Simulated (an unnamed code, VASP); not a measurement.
## Ti36H: VASP beside the unnamed code

```xyz
37
Lattice="8.8181 0.0000 0.0000 -4.4090 7.6367 0.0000 0.0000 0.0000 9.2970" Properties=species:S:1:pos:R:3 pbc="T T T"
Ti    0.0094    1.6914    1.1665
Ti    1.4699    0.7762    3.4865
Ti   -0.0169    1.6698    5.8157
Ti    1.4804    0.8404    8.1421
Ti   -1.4681    4.2361    1.1581
Ti   -0.0187    3.4069    3.4885
Ti   -1.4765    4.2308    5.8184
Ti    0.0054    3.3867    8.1378
Ti   -2.9256    6.7639    1.1511
Ti   -1.4637    5.9294    3.4791
Ti   -2.9317    6.7597    5.8287
Ti   -1.4538    5.9247    8.1236
Ti    2.9365    1.7045    1.1738
Ti    4.4254    0.8434    3.4785
Ti    2.9686    1.6707    5.8079
Ti    4.4080    0.8528    8.1513
Ti    1.4738    4.2447    1.1620
Ti    2.9652    3.4233    3.4968
Ti    1.4658    4.3103    5.8198
Ti    2.9354    3.3865    8.1328
Ti   -0.0033    6.7879    1.1717
Ti    1.4720    5.9608    3.4754
Ti    0.0138    6.7964    5.8300
Ti    1.4819    5.9594    8.1535
Ti    5.8851    1.6935    1.1710
Ti    7.3407    0.8523    3.4853
Ti    5.8801    1.6898    5.8351
Ti    7.3510    0.8470    8.1477
Ti    4.4079    4.2356    1.1548
Ti    5.8737    3.3954    3.4716
Ti    4.4250    4.2429    5.8275
Ti    5.8828    3.3930    8.1343
Ti    2.9531    6.7934    1.1831
Ti    4.4246    5.9290    3.4770
Ti    2.9431    6.7904    5.8261
Ti    4.4070    5.9369    8.1341
H     1.4739    2.5402    4.6530
```

Alike in both runs: functional PBE; k mesh 2 × 2 × 2; occupations methfessel-paxton of order 1, width 0.1 eV; no spin polarisation.

The unnamed code relaxed the structure, and its values are those at the end. VASP's run is a single point on that final structure, the one shown.

|  | VASP | unnamed code |
| --- | --- | --- |
| version | VASP 6.6.1 | unnamed code |
| potentials or method | VASP PAW PBE potentials, release 64 (Ti_sv, H) | plane-wave PAW DFT |
| plane-wave cutoff (eV) | 520 | 420 |
| valence electrons in the cell | 433 | 433 |

|  | VASP | unnamed code | unnamed code less VASP |
| --- | --- | --- | --- |
| rms of the force components (eV/Å) | 0.010 | 0.008 | -0.0021 |

The functional is the same, so the differences come from potentials, cutoffs and numerics.

The k mesh is coarse, so the values compare programs but aren't converged.

How long it took:

|  | VASP | unnamed code |
| --- | --- | --- |
| wall time | not given | 12 s |
| run on | 1 MPI rank | 2 threads |
| processor | AMD EPYC 7R13 (Zen 3) | AMD EPYC 7R13 (Zen 3) |
| GPUs | 1 NVIDIA H100 GPU | 1 NVIDIA H100 GPU |
| launch command | `mpirun -np 1 vasp_std > vasp.out` | not recorded |

Each run was timed once on a host shared with other jobs, which can slow it. The unnamed code's time covers its whole relaxation, of 4 steps. The unnamed code was a development build. These times show the scale of the cost.
